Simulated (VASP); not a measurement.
# KZnF3 (Pm-3m) in VASP: further runs, part 2 of 2

VASP 6.6.1. The steps go on from the part before.

## 3. Single point, LDA

The input, INCAR:

```
SYSTEM = KZnF3
PREC = Accurate ; ENCUT = 600
EDIFF = 1E-6 ; ISMEAR = 0
SIGMA = 0.01 ; LREAL = .FALSE.
LASPH = .TRUE. ; NELM = 120
ALGO = Normal ; ISIF = 2
LWAVE = .FALSE. ; LCHARG = .FALSE.
NBANDS = 29 ; GGA_COMPAT = .FALSE.
```

The input, KPOINTS:

```
Automatic mesh
0
G
  4 4 4
  0 0 0
```

The input, POSCAR:

```
KZnF3
1.0
    4.0461680383      0.0000000000      0.0000000000
    0.0000000000      4.0461680383      0.0000000000
    0.0000000000      0.0000000000      4.0461680383
K Zn F
1 1 3
Direct
    0.0000000000      0.0000000000      0.0000000000
    0.5000000000      0.5000000000      0.5000000000
    0.5000000000      0.5000000000      0.0000000000
    0.0000000000      0.5000000000      0.5000000000
    0.5000000000      0.0000000000      0.5000000000
```

Potentials or basis: VASP PAW LDA potentials, release 64 (K_sv, Zn, F).

On the command line:

```
$ cat potpaw_LDA.64/K_sv/POTCAR potpaw_LDA.64/Zn/POTCAR potpaw_LDA.64/F/POTCAR > POTCAR
$ mpirun -np 1 vasp_std > vasp.out
```

OUTCAR:

```text
SYSTEM = KZnF3
   PREC = Accurate
   ENCUT = 600
   EDIFF = 1E-6
   ISMEAR = 0
   LREAL = .FALSE.
   LASPH = .TRUE.
   NELM = 120
   ISIF = 2

 ion  position               nearest neighbor table
   1  0.000  0.000  0.000-
   2  0.500  0.500  0.500-   3 2.02   4 2.02   5 2.02   3 2.02   5 2.02   4 2.02
   3  0.500  0.500  0.000-   2 2.02   2 2.02
   4  0.000  0.500  0.500-   2 2.02   2 2.02
   5  0.500  0.000  0.500-   2 2.02   2 2.02

  LATTYP: Found a simple cubic cell.
 ALAT       =     4.0461680383

  Lattice vectors:

 A1 = (   4.0461680383,   0.0000000000,   0.0000000000)
 A2 = (   0.0000000000,   4.0461680383,   0.0000000000)
 A3 = (   0.0000000000,   0.0000000000,   4.0461680383)

Analysis of symmetry for initial positions (statically):
=====================================================================
 Subroutine PRICEL returns:
 Original cell was already a primitive cell.

 Routine SETGRP: Setting up the symmetry group for a
 simple cubic supercell.

[... 154 lines left out ...]

  energy without entropy =      -23.07492409  energy(sigma->0) =      -23.07492409

 E-fermi :  -1.1013     XC(G=0): -10.6111

 val. band max:       -1.1750057077   @ k =   0.5000   0.5000   0.5000
 cond. band min:       2.4277993987   @ k =   0.0000   0.0000   0.0000
 fundamental gap:      3.6028051064
 Fermi energy:        -1.1012960040

 k-point     1 :       0.0000    0.0000    0.0000
  band No.  band energies     occupation
      1     -27.7118      2.00000
      2     -22.3637      2.00000
      3     -21.6904      2.00000
      4     -21.6904      2.00000
      5     -11.4477      2.00000
      6     -11.4477      2.00000
[... 309 lines left out ...]
     28      11.3871      0.00000
     29      11.9779      0.00000

------------------------ aborting loop because EDIFF is reached ----------------------------------------

  FORCE on cell =-STRESS in cart. coord.  units (eV):
  Direction    XX          YY          ZZ          XY          YZ          ZX
  --------------------------------------------------------------------------------------
  -------------------------------------------------------------------------------------
  Total       -1.7480639     -1.7480639     -1.7480639      0.0000000     -0.0000000      0.0000000
  in kB      -42.2801141    -42.2801141    -42.2801141      0.0000000     -0.0000000      0.0000000
  external PRESSURE =     -42.2801141 kB  Pullay stress =       0.0000000 kB

 VOLUME and BASIS-vectors are now :
 -----------------------------------------------------------------------------
  energy-cutoff  :      600.00
  volume of cell :       66.24
      direct lattice vectors                 reciprocal lattice vectors
     4.046168038  0.000000000  0.000000000     0.247147422  0.000000000  0.000000000
     0.000000000  4.046168038  0.000000000     0.000000000  0.247147422  0.000000000
     0.000000000  0.000000000  4.046168038     0.000000000  0.000000000  0.247147422

 POSITION                                       TOTAL-FORCE (eV/Angst)
 -----------------------------------------------------------------------------------
      0.00000      0.00000      0.00000         0.000000      0.000000      0.000000
      2.02308      2.02308      2.02308         0.000000      0.000000      0.000000
      2.02308      2.02308      0.00000         0.000000      0.000000      0.000000
      0.00000      2.02308      2.02308         0.000000      0.000000      0.000000
      2.02308      0.00000      2.02308         0.000000      0.000000      0.000000
 -----------------------------------------------------------------------------------
    total drift:                                0.000000     -0.000000     -0.000000

  FREE ENERGIE OF THE ION-ELECTRON SYSTEM (eV)
  ---------------------------------------------------
  free  energy   TOTEN  =       -23.0749240945 eV

  energy  without entropy=      -23.0749240945  energy(sigma->0) =      -23.07492409
```

stdout:

```text
POSCAR found type information on POSCAR K ZnF
 POSCAR found :  3 types and       5 ions
 scaLAPACK will be used
 LDA part: xc-table for (Slater(with rela. corr.)+CA(PZ))
 , standard interpolation
 POSCAR, INCAR and KPOINTS ok, starting setup
 FFT: planning ... GRIDC
 FFT: planning ... GRID_SOFT
 FFT: planning ... GRID
 WAVECAR not read
 entering main loop
```

Wall time 17 s (1 thread of AMD EPYC 7R43 (Zen 3), shared host); peak memory 0.13 GiB.

Results:

| Quantity | Value |
| --- | --- |
| Free energy | -23.0749 eV |
| Pressure | -4.2 GPa |
| Band gap on the k mesh | 3.60 eV (least direct gap 5.42 eV) |

Levels at points of the mesh, in eV from the valence-band top:
| k point | band 18 | band 19 | band 20 | band 21 | band 22 | band 23 | band 24 | band 25 |
| --- | --- | --- | --- | --- | --- | --- | --- | --- |
| (0.00, 0.00, 0.00) | -2.03 | -1.82 | -1.82 | -1.82 | 3.60 | 8.46 | 8.46 | 9.07 |
| (0.50, 0.00, 0.00) | -2.00 | -1.68 | -1.68 | -1.63 | 6.42 | 8.05 | 9.46 | 10.96 |
| (0.50, 0.50, 0.00) | -1.78 | -1.78 | -1.46 | 0.00 | 7.89 | 9.90 | 9.90 | 9.92 |
| (0.50, 0.50, 0.50) | -1.44 | -1.44 | 0.00 | 0.00 | 8.21 | 8.21 | 8.21 | 10.07 |

Caveat: the cell stands under tension. A k mesh can miss the band edges.

## 4. Single point, PBEsol

The input, INCAR:

```
  PREC = Accurate
  ENCUT = 600
  EDIFF = 1E-6
  ISMEAR = 0
  SIGMA = 0.01
  LREAL = False
  LASPH = True
  NELM = 120
  ALGO = Normal
  ISIF = 2
  LWAVE = False
  LCHARG = False
  GGA = PS
  NBANDS = 29
  GGA_COMPAT = False
```

The input, KPOINTS:

```
regular mesh
0
Gamma
  4 4 4
```

POSCAR is that of step 3.

Potentials or basis: VASP PAW PBE potentials, release 64 (K_sv, Zn, F).

On the command line:

```
$ cat potpaw_PBE.64/K_sv/POTCAR potpaw_PBE.64/Zn/POTCAR potpaw_PBE.64/F/POTCAR > POTCAR
$ mpirun -np 1 vasp_std > vasp.out
```

OUTCAR:

```text
PREC = Accurate
   ENCUT = 600
   EDIFF = 1E-6
   ISMEAR = 0
   LREAL = False
   LASPH = True
   NELM = 120
   ISIF = 2
   GGA = PS

 ion  position               nearest neighbor table
   1  0.000  0.000  0.000-
   2  0.500  0.500  0.500-   3 2.02   4 2.02   5 2.02   3 2.02   5 2.02   4 2.02
   3  0.500  0.500  0.000-   2 2.02   2 2.02
   4  0.000  0.500  0.500-   2 2.02   2 2.02
   5  0.500  0.000  0.500-   2 2.02   2 2.02

  LATTYP: Found a simple cubic cell.
[... 503 lines left out ...]
  Direction    XX          YY          ZZ          XY          YZ          ZX
  --------------------------------------------------------------------------------------
  -------------------------------------------------------------------------------------
  Total        0.3156259      0.3156259      0.3156259     -0.0000000     -0.0000000      0.0000000
  in kB        7.6339879      7.6339879      7.6339879     -0.0000000     -0.0000000      0.0000000
  external PRESSURE =       7.6339879 kB  Pullay stress =       0.0000000 kB

 VOLUME and BASIS-vectors are now :
 -----------------------------------------------------------------------------
  energy-cutoff  :      600.00
  volume of cell :       66.24
      direct lattice vectors                 reciprocal lattice vectors
     4.046168038  0.000000000  0.000000000     0.247147422  0.000000000  0.000000000
     0.000000000  4.046168038  0.000000000     0.000000000  0.247147422  0.000000000
     0.000000000  0.000000000  4.046168038     0.000000000  0.000000000  0.247147422

 POSITION                                       TOTAL-FORCE (eV/Angst)
 -----------------------------------------------------------------------------------
      0.00000      0.00000      0.00000         0.000000      0.000000      0.000000
      2.02308      2.02308      2.02308         0.000000      0.000000      0.000000
      2.02308      2.02308      0.00000         0.000000      0.000000      0.000000
      0.00000      2.02308      2.02308         0.000000      0.000000      0.000000
      2.02308      0.00000      2.02308         0.000000      0.000000      0.000000
 -----------------------------------------------------------------------------------
    total drift:                                0.000000     -0.000000     -0.000000

  FREE ENERGIE OF THE ION-ELECTRON SYSTEM (eV)
  ---------------------------------------------------
  free  energy   TOTEN  =       -21.3446455292 eV

  energy  without entropy=      -21.3446455292  energy(sigma->0) =      -21.34464553
```

It took 21 s on 1 thread of AMD EPYC 7R43 (Zen 3), shared host; peak memory 0.15 GiB.

What came out:

- Free energy: -21.3446 eV
- Pressure: 0.8 GPa
- Band gap on the k mesh: 3.65 eV (least direct gap 5.52 eV)

Caveat: the PAW data sets were made with another functional, which shifts forces and pressure a little.

## 5. Overview

| level | potentials or basis | gap on the mesh (eV) | pressure (GPa) |
| --- | --- | --- | --- |
| PBE | VASP PAW PBE potentials, release 64 (K_sv, Zn, F) | 3.80 | 5.1 |
| LDA | VASP PAW LDA potentials, release 64 (K_sv, Zn, F) | 3.60 | -4.2 |
| PBEsol | VASP PAW PBE potentials, release 64 (K_sv, Zn, F) | 3.65 | 0.8 |

Alike in all rows: task single point; no spin polarisation; cell as given; k mesh 4 × 4 × 4; cutoff (eV) 600; smearing gaussian 0.01 eV.

Caveats: the cell stands under pressure (at least some runs); the cell stands under tension (at least some runs); the PAW data sets were made with another functional, which shifts forces and pressure a little (at least some runs).

Absolute energies hang on the potentials; compare differences alone.
